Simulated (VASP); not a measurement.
# BPt (C2) in VASP: single point with PBE

Aim: the single point of BPt with PBE.

All numbers are computed with VASP 6.6.1; they aren't measurements. Logs are shortened: lines on timing, memory, paths and dates and some standing lists are left out, and cuts for length are marked.

### Step 1. The cell of the first run

Symmetry: C2, No. 5, monoclinic system. The conventional cell has a = 4.269 Å, b = 5.273 Å, c = 4.294 Å, α = 90.00°, β = 103.68°, γ = 90.00°. Within 2.4 Å of B (site symmetry 1) lie 1 B at 1.84 Å and 5 Pt at 2.17 to 2.27 Å. Pt (site symmetry 1) has 5 B at 2.17 to 2.27 Å and 3 Pt at 2.71 to 2.74 Å within 2.9 Å.

### Step 2. Single point, PBE

The input, INCAR:

```
SYSTEM = BPt
  PREC = Accurate
  ENCUT = 500
  EDIFF = 1E-6
  ISMEAR = -1
  SIGMA = 0.15
  LREAL = .False.
  LASPH = .True.
  NELM = 120
  ALGO = Normal
  ISIF = 2
  LWAVE = .False.
  LCHARG = .False.
  GGA = PE
  NBANDS = 21
  GGA_COMPAT = .False.
```

The input, KPOINTS:

```
Automatic mesh
0
Gamma
  14 14 12
  0 0 0
```

The input, POSCAR:

```
BPt
1.0
    2.1347302494     -2.6363173891      0.0002322318
    2.1347302494      2.6363173891      0.0002322318
   -1.0158664892      0.0000000000      4.1722064983
B Pt
2 2
Direct
    0.8746247833      0.4739729367      0.6741977839
    0.5260270633      0.1253752167      0.3258022161
    0.0976106334      0.4982136544      0.2041675994
    0.5017863456      0.9023893666      0.7958324006
```

Potentials or basis: VASP PAW PBE potentials, release 64 (B, Pt).

The run is started by

```console
$ cat potpaw_PBE.64/B/POTCAR potpaw_PBE.64/Pt/POTCAR > POTCAR
$ mpirun -np 1 vasp_std > vasp.out
```

OUTCAR:

```text
SYSTEM = BPt
   PREC = Accurate
   ENCUT = 500
   EDIFF = 1E-6
   ISMEAR = -1
   LREAL = .False.
   LASPH = .True.
   NELM = 120
   ISIF = 2
   GGA = PE

 ion  position               nearest neighbor table
   1  0.875  0.474  0.674-   2 1.84   4 2.17   4 2.25   4 2.26   3 2.27   3 2.27
   2  0.526  0.125  0.326-   1 1.84   3 2.17   3 2.25   3 2.26   4 2.27   4 2.27
   3  0.098  0.498  0.204-   2 2.17   2 2.25   2 2.26   1 2.27   1 2.27   4 2.71   4 2.73   4 2.74
                             4 3.14   4 3.14
   4  0.502  0.902  0.796-   1 2.17   1 2.25   1 2.26   2 2.27   2 2.27   3 2.71   3 2.73   3 2.74
                             3 3.14   3 3.14

  LATTYP: Found a base centered monoclinic cell.
 ALAT       =     4.2694605241
 B/A-ratio  =     1.2349651082
 C/A-ratio  =     1.0057710158
 COS(beta)  =    -0.2364669390

  Lattice vectors:

 A1 = (   2.1347302494,  -2.6363173891,   0.0002322318)
 A2 = (   2.1347302494,   2.6363173891,   0.0002322318)
 A3 = (  -1.0158664892,   0.0000000000,   4.1722064983)

Analysis of symmetry for initial positions (statically):
=====================================================================
 Subroutine PRICEL returns:
 Original cell was already a primitive cell.

 Routine SETGRP: Setting up the symmetry group for a
 base centered monoclinic supercell.

 Subroutine GETGRP returns: Found  2 space group operations
 (whereof  2 operations were pure point group operations)
 out of a pool of  4 trial point group operations.

The static configuration has the point symmetry C_2 .

Analysis of symmetry for dynamics (positions and initial velocities):
=====================================================================
 Subroutine PRICEL returns:
 Original cell was already a primitive cell.

 Routine SETGRP: Setting up the symmetry group for a
 base centered monoclinic supercell.

 Subroutine GETGRP returns: Found  2 space group operations
 (whereof  2 operations were pure point group operations)
 out of a pool of  4 trial point group operations.

The dynamic configuration has the point symmetry C_2 .

 Subroutine INISYM returns: Found  2 space group operations
 (whereof  2 operations are pure point group operations),
 and found     1 'primitive' translations

----------------------------------------------------------------------------------------

                                     Primitive cell

[... 92 lines left out ...]
   ENCUT  =  500.0 eV  36.75 Ry    6.06 a.u.   6.18  6.18  7.83*2*pi/ulx,y,z
   NELM   =    120;   NELMIN=  2; NELMDL= -5     # of ELM steps
   EDIFF  = 0.1E-05   stopping-criterion for ELM
   LREAL  =      F    real-space projection
   EDIFFG = 0.1E-04   stopping-criterion for IOM
   NSW    =      0    number of steps for IOM
   IBRION =     -1    ionic relax: 0-MD 1-quasi-New 2-CG
   NFREE  =      0    steps in history (QN), initial steepest desc. (CG)
   ISIF   =      2    stress and relaxation
   ISYM   =      2    0-nonsym 1-usesym 2-fastsym
   POTIM  = 0.5000    time-step for ionic-motion
   TEBEG  =    0.0;   TEEND  =   0.0 temperature during run
   PSTRESS=    0.0 pullay stress
   NELECT =      26.0000    total number of electrons
   NUPDOWN=      -1.0000    fix difference up-down
   EMIN   =  10.00;   EMAX   =-10.00  energy-range for DOS
   EFERMI =   0.00;   METHOD = LEGACY
   ISMEAR =    -1;   SIGMA  =   0.15  broadening in eV -4-tet -1-fermi 0-gaus
   EFERMI_NEDOS =   21; number of points for ismear=-14 and -15
   IALGO  =     38    algorithm
   IMIX   =      4    mixing-type and parameters
     AMIX     =   0.40;   BMIX     =  1.00
     AMIX_MAG =   1.60;   BMIX_MAG =  1.00
  volume/ion in A,a.u.               =      11.74        79.23
  Fermi-wavevector in a.u.,A,eV,Ry     =   1.344260  2.540283 24.586204  1.807035
  Thomas-Fermi vector in A             =   2.472268
   LORBIT       =      0    0 simple, 1 ext, 2 COOP (PROOUT), +10 PAW based schemes
   GGA     = PE    functional components
   LHFCALC =     F    Hartree Fock is set to
   AEXX    =    0.0000 exact exchange contribution
   IVDW    =     0    specifies the selected vdW correction
   LEPSILON=     F    determine dielectric tensor
   LRPA    =     F    only Hartree local field effects (RPA)
 non-spin polarized calculation
  energy-cutoff  :      500.00
  volume of cell :       46.96
 maximum number of plane-waves:      1212
 NGX is ok and might be reduce to    28
   NGX = 13   NGY = 13   NGZ = 15

 number of electron      26.0000001 magnetization

 Free energy of the ion-electron system (eV)
  ---------------------------------------------------
  ext. energy  EPLUGINS =         0.00000000
  ---------------------------------------------------
  free energy    TOTEN  =       -25.98310812 eV

  energy without entropy =      -25.91780439  energy(sigma->0) =      -25.95045625

 E-fermi :   9.6263     XC(G=0): -12.6261

 val. band max:        9.6233930588   @ k =  -0.1429   0.1429   0.3333
 cond. band min:       9.6349173755   @ k =  -0.2143  -0.2143   0.3333
 fundamental gap:      0.0115243167
 Fermi energy:         9.6263043501

 k-point     1 :       0.0000    0.0000    0.0000
  band No.  band energies     occupation
      1      -3.1277      2.00000
      2       0.9067      2.00000
      3       3.0335      2.00000
      4       3.7947      2.00000
      5       4.0840      2.00000
      6       4.3984      2.00000
[... 565 lines left out ...]
     20      19.6100      0.00000
     21      21.1583      0.00000

 [... further k-points ...]

------------------------ aborting loop because EDIFF is reached ----------------------------------------

  FORCE on cell =-STRESS in cart. coord.  units (eV):
  Direction    XX          YY          ZZ          XY          YZ          ZX
  --------------------------------------------------------------------------------------
  -------------------------------------------------------------------------------------
  Total       -0.0924088     -0.0128158     -0.0857545      0.0000000      0.0000000     -0.0048198
  in kB       -3.1526527     -0.4372270     -2.9256307      0.0000000      0.0000000     -0.1644330
  external PRESSURE =      -2.1718368 kB  Pullay stress =       0.0000000 kB

 VOLUME and BASIS-vectors are now :
 -----------------------------------------------------------------------------
  energy-cutoff  :      500.00
  volume of cell :       46.96
      direct lattice vectors                 reciprocal lattice vectors
     2.134730249 -2.636317389  0.000232232     0.234215427 -0.189658499  0.057027763
     2.134730249  2.636317389  0.000232232     0.234215427  0.189658499  0.057027763
    -1.015866489  0.000000000  4.172206498    -0.000026074  0.000000000  0.239674981

 POSITION                                       TOTAL-FORCE (eV/Angst)
 -----------------------------------------------------------------------------------
      2.19400     -1.05625      2.81321         0.001008     -0.011920     -0.003778
      1.05960     -1.05625      1.35947        -0.001008     -0.011920      0.003778
      1.06452      1.05612      0.85197         0.003725      0.011920     -0.001593
      2.18908      1.05612      3.32070        -0.003725      0.011920      0.001593
 -----------------------------------------------------------------------------------
    total drift:                                0.000000     -0.000211     -0.000000

  FREE ENERGIE OF THE ION-ELECTRON SYSTEM (eV)
  ---------------------------------------------------
  free  energy   TOTEN  =       -25.9831081201 eV

  energy  without entropy=      -25.9178043874  energy(sigma->0) =      -25.95045625
```

OSZICAR:

```text
N       E                     dE             d eps       ncg     rms          rms(c)
DAV:   1     0.116565571416E+03    0.11657E+03   -0.12776E+04 26838   0.114E+03
DAV:   2    -0.249279641991E+02   -0.14149E+03   -0.13528E+03 30322   0.247E+02
DAV:   3    -0.291695098314E+02   -0.42415E+01   -0.41974E+01 32255   0.408E+01
DAV:   4    -0.291989003059E+02   -0.29390E-01   -0.29382E-01 29503   0.361E+00
DAV:   5    -0.291991968175E+02   -0.29651E-03   -0.29650E-03 32392   0.387E-01    0.227E+01
DAV:   6    -0.262721195295E+02    0.29271E+01   -0.13367E+01 30268   0.288E+01    0.890E+00
DAV:   7    -0.260212761871E+02    0.25084E+00   -0.14423E+00 28788   0.958E+00    0.541E+00
DAV:   8    -0.259872813233E+02    0.33995E-01   -0.50616E-02 32223   0.147E+00    0.110E+00
DAV:   9    -0.259830236411E+02    0.42577E-02   -0.10754E-02 30508   0.831E-01    0.107E-01
DAV:  10    -0.259831095826E+02   -0.85942E-04   -0.61787E-04 31563   0.172E-01    0.485E-02
DAV:  11    -0.259831073747E+02    0.22079E-05   -0.17901E-05 31491   0.299E-02    0.124E-02
DAV:  12    -0.259831081201E+02   -0.74536E-06   -0.16073E-06 19887   0.886E-03
   1 F= -.25983108E+02 E0= -.25950456E+02  d E =-.653037E-01
```

Run time: 11 min. Hardware: 1 thread of Oxide Virtual Turin-like, shared host; peak memory 0.55 GiB.

Results:

| Quantity | Value |
| --- | --- |
| Free energy | -25.9831 eV |
| Pressure | -0.2 GPa |
| Largest force | 0.013 eV/Å |
| Band gap on the k mesh | zero (bands 13 and 14 overlap by 1.73 eV) |

Forces in eV/Å, atoms in the order of the input:
```
B    0.001 -0.012 -0.004
B   -0.001 -0.012  0.004
Pt   0.004  0.012 -0.002
Pt  -0.004  0.012  0.002
```

Stress tensor (GPa, compression positive):
```
-0.32  0.00 -0.02
 0.00 -0.04  0.00
-0.02  0.00 -0.29
```

Caveat: spin-orbit coupling is left out, which moves the levels of the heavy elements.
